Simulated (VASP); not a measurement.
# BN (Cmcm) in VASP: relaxation of the atoms with LDA

Aim: the relaxation of the atoms of BN with LDA.

Everything below comes from runs of VASP 6.6.1. Logs are shortened: lines on timing, memory, paths and dates and some standing lists are left out, and cuts for length are marked.

## Step 1: The cell of the first run

Symmetry: Cmcm, No. 63, orthorhombic system. The conventional cell has a = 2.215 Å, b = 4.310 Å, c = 6.734 Å, α = 90.00°, β = 90.00°, γ = 90.00°. B (site symmetry m2m) has 3 N at 1.32 to 1.44 Å within 1.8 Å. N (site symmetry m2m) has 3 B at 1.32 to 1.44 Å within 1.8 Å.

## Step 2: Relaxation of the atoms, LDA (normal strain along x -0.1100, normal strain along z +0.0367)

File INCAR:

```
SYSTEM = BN
PREC = Accurate ; ENCUT = 520
EDIFF = 1E-6 ; ISMEAR = 0
SIGMA = 0.05 ; LREAL = .False.
LASPH = .True. ; NELM = 80
ALGO = Normal ; ISIF = 2
LWAVE = .False. ; LCHARG = .False.
IBRION = 2 ; NSW = 50
EDIFFG = -0.01
```

File KPOINTS:

```
Automatic mesh
0
Gamma
  12 12 4
  0 0 0
```

File POSCAR:

```
BN
1.0
    2.2146330265      0.0000000000      0.0000000000
   -1.1073165133      2.1549757989      0.0000000000
    0.0000000000      0.0000000000      6.7336479570
B N
2 2
Direct
    0.3333333333      0.6666666667      0.2500000000
    0.6666666667      0.3333333333      0.7500000000
    0.3333333333      0.6666666667      0.7500000000
    0.6666666667      0.3333333333      0.2500000000
```

Potentials or basis: VASP PAW LDA potentials, release 64 (B, N).

Command:

```bash
cat potpaw_LDA.64/B/POTCAR potpaw_LDA.64/N/POTCAR > POTCAR
mpirun -np 1 vasp_std > vasp.out
```

OUTCAR:

```text
SYSTEM = BN
   PREC = Accurate
   ENCUT = 520
   EDIFF = 1E-6
   ISMEAR = 0
   LREAL = .False.
   LASPH = .True.
   NELM = 80
   ISIF = 2
   IBRION = 2
   NSW = 50
   EDIFFG = -0.01

 ion  position               nearest neighbor table
   1  0.333  0.667  0.250-   4 1.32   4 1.32   4 1.44
   2  0.667  0.333  0.750-   3 1.32   3 1.32   3 1.44
   3  0.333  0.667  0.750-   2 1.32   2 1.32   2 1.44
   4  0.667  0.333  0.250-   1 1.32   1 1.32   1 1.44

  LATTYP: Found a base centered orthorhombic cell.
 ALAT       =     2.2146330265
 B/A-ratio  =     1.9461245029
 C/A-ratio  =     3.0405253947

  Lattice vectors:

 A1 = (   1.1073165133,  -2.1549757989,   0.0000000000)
 A2 = (   1.1073165132,   2.1549757989,   0.0000000000)
 A3 = (   0.0000000000,   0.0000000000,   6.7336479570)

Analysis of symmetry for initial positions (statically):
=====================================================================
 Subroutine PRICEL returns:
 Original cell was already a primitive cell.

 Routine SETGRP: Setting up the symmetry group for a
 base centered orthorhombic supercell.

 Subroutine GETGRP returns: Found  8 space group operations
 (whereof  4 operations were pure point group operations)
 out of a pool of  8 trial point group operations.

The static configuration has the point symmetry C_2h.
 The point group associated with its full space group is D_2h.

Analysis of symmetry for dynamics (positions and initial velocities):
=====================================================================
 Subroutine PRICEL returns:
 Original cell was already a primitive cell.

 Routine SETGRP: Setting up the symmetry group for a
 base centered orthorhombic supercell.

 Subroutine GETGRP returns: Found  8 space group operations
 (whereof  4 operations were pure point group operations)
 out of a pool of  8 trial point group operations.

The dynamic configuration has the point symmetry C_2h.
 The point group associated with its full space group is D_2h.

 Subroutine INISYM returns: Found  8 space group operations
 (whereof  4 operations are pure point group operations),
 and found     1 'primitive' translations

----------------------------------------------------------------------------------------

                                     Primitive cell

  volume of cell :      32.1362
[... 105 lines left out ...]
   NUPDOWN=      -1.0000    fix difference up-down
   EMIN   =  10.00;   EMAX   =-10.00  energy-range for DOS
   EFERMI =   0.00;   METHOD = LEGACY
   ISMEAR =     0;   SIGMA  =   0.05  broadening in eV -4-tet -1-fermi 0-gaus
   EFERMI_NEDOS =   21; number of points for ismear=-14 and -15
   IALGO  =     38    algorithm
   IMIX   =      4    mixing-type and parameters
     AMIX     =   0.40;   BMIX     =  1.00
     AMIX_MAG =   1.60;   BMIX_MAG =  1.00
  volume/ion in A,a.u.               =       8.03        54.22
  Fermi-wavevector in a.u.,A,eV,Ry     =   1.297528  2.451972 22.906471  1.683578
  Thomas-Fermi vector in A             =   2.428914
   LORBIT       =      0    0 simple, 1 ext, 2 COOP (PROOUT), +10 PAW based schemes
   GGA     = CA    functional components
   LHFCALC =     F    Hartree Fock is set to
   AEXX    =    0.0000 exact exchange contribution
   IVDW    =     0    specifies the selected vdW correction
   LEPSILON=     F    determine dielectric tensor
   LRPA    =     F    only Hartree local field effects (RPA)
 conjugate gradient relaxation of ions
 non-spin polarized calculation
 Gauss-broadening in eV      SIGMA  =   0.05
  energy-cutoff  :      520.00
  volume of cell :       32.14
 maximum number of plane-waves:       880
   NGX =  9   NGY =  9   NGZ = 25

--------------------------------------- Ionic step        1  -------------------------------------------

 number of electron      16.0000000 magnetization

 Free energy of the ion-electron system (eV)
  ---------------------------------------------------
  ext. energy  EPLUGINS =         0.00000000
  ---------------------------------------------------
  free energy    TOTEN  =       -36.94023077 eV

  energy without entropy =      -36.94023077  energy(sigma->0) =      -36.94023077

------------------------ aborting loop because EDIFF is reached ----------------------------------------

  FORCE on cell =-STRESS in cart. coord.  units (eV):
  Direction    XX          YY          ZZ          XY          YZ          ZX
  --------------------------------------------------------------------------------------
  -------------------------------------------------------------------------------------
  Total       29.4067530      6.0305532     -0.2032635     -0.0000000      0.0000000      0.0000000
  in kB     1466.0982626    300.6582749    -10.1338704     -0.0000000      0.0000000      0.0000000
  external PRESSURE =     585.5408890 kB  Pullay stress =       0.0000000 kB
[... 215 lines left out ...]
--------------------------------------- Ionic step        7  -------------------------------------------

 number of electron      16.0000004 magnetization

 Free energy of the ion-electron system (eV)
  ---------------------------------------------------
  ext. energy  EPLUGINS =         0.00000000
  ---------------------------------------------------
  free energy    TOTEN  =       -37.08413170 eV

  energy without entropy =      -37.08413170  energy(sigma->0) =      -37.08413170

 E-fermi :   3.5089     XC(G=0): -10.8426

 val. band max:        3.1947999123   @ k =   0.0000   0.0000   0.0000
 cond. band min:       6.4198378026   @ k =   0.0000   0.5000   0.0000
 fundamental gap:      3.2250378903
 Fermi energy:         3.5088689774

 k-point     1 :       0.0000    0.0000    0.0000
  band No.  band energies     occupation
      1     -15.8394      2.00000
      2     -15.5748      2.00000
      3      -4.3625      2.00000
      4      -2.4224      2.00000
      5       0.7100      2.00000
      6       0.7426      2.00000
      7       3.1753      2.00000
      8       3.1948      2.00000
      9       7.5095      0.00000
     10      13.0494      0.00000
     11      14.3885      0.00000
     12      14.9754      0.00000
[... 331 lines left out ...]
 k-point    24 :       0.4167    0.1667    0.0000
  band No.  band energies     occupation
      1     -11.3621      2.00000
      2     -11.3227      2.00000
      3      -6.2536      2.00000
      4      -6.2063      2.00000
      5      -3.3248      2.00000
      6      -3.2822      2.00000
      7       2.1714      2.00000
      8       2.8884      2.00000
      9       8.0082      0.00000
     10       8.8524      0.00000
     11      14.9928      0.00000
     12      15.6322      0.00000

 [... further k-points ...]
[... 5 lines left out ...]
  --------------------------------------------------------------------------------------
  -------------------------------------------------------------------------------------
  Total       26.1526696      7.0449289     -0.2081841     -0.0000000      0.0000000      0.0000000
  in kB     1303.8632127    351.2308223    -10.3791939     -0.0000000      0.0000000      0.0000000
  external PRESSURE =     548.2382803 kB  Pullay stress =       0.0000000 kB
[... 19 lines left out ...]
  FREE ENERGIE OF THE ION-ELECTRON SYSTEM (eV)
  ---------------------------------------------------
  free  energy   TOTEN  =       -37.0841317038 eV

  energy  without entropy=      -37.0841317038  energy(sigma->0) =      -37.08413170

 reached required accuracy - stopping structural energy minimisation
```

CONTCAR:

```text
BN
   1.00000000000000
     2.2146330265000000    0.0000000000000000    0.0000000000000000
    -1.1073165133000000    2.1549757988999998    0.0000000000000000
     0.0000000000000000    0.0000000000000000    6.7336479569999996
  B               N
     2     2
Direct
     0.3388855129037830    0.6777710259075749    0.2500000000000000
     0.6611144870962170    0.3222289740924251    0.7500000000000000
     0.3389283885004203    0.6778567771008496    0.7500000000000000
     0.6610716114995796    0.3221432228991503    0.2500000000000000

  0.00000000E+00  0.00000000E+00  0.00000000E+00
  0.00000000E+00  0.00000000E+00  0.00000000E+00
  0.00000000E+00  0.00000000E+00  0.00000000E+00
  0.00000000E+00  0.00000000E+00  0.00000000E+00
```

Wall time 60 s (1 thread of Intel Xeon Platinum 8488C (Sapphire Rapids), shared host); peak memory 0.16 GiB.

Results:

| Item | Value |
| --- | --- |
| Free energy | -37.0841 eV |
| Pressure after relaxing | 54.8 GPa |
| Largest force after relaxing | 0.006 eV/Å |
| Band gap on the k mesh | 3.23 eV (least direct gap 4.31 eV) |

Forces in eV/Å, atoms in the order of the input:
```
B    0.000 -0.005  0.000
B    0.000  0.005  0.000
N    0.000  0.006  0.000
N    0.000 -0.006  0.000
```

Stress tensor (GPa, compression positive):
```
130.39   0.00   0.00
  0.00  35.12   0.00
  0.00   0.00  -1.04
```

Final structure:
```
B N
1.0
     2.21463    0.00000    0.00000
    -1.10732    2.15498    0.00000
     0.00000    0.00000    6.73365
B N
2 2
Direct
  0.33889 0.67777 0.25000
  0.66111 0.32223 0.75000
  0.33893 0.67786 0.75000
  0.66107 0.32214 0.25000
```

Caveat: the cell differs from its parent crystal (normal strain along x -0.1100, normal strain along z +0.0367). A k mesh can miss the band edges.
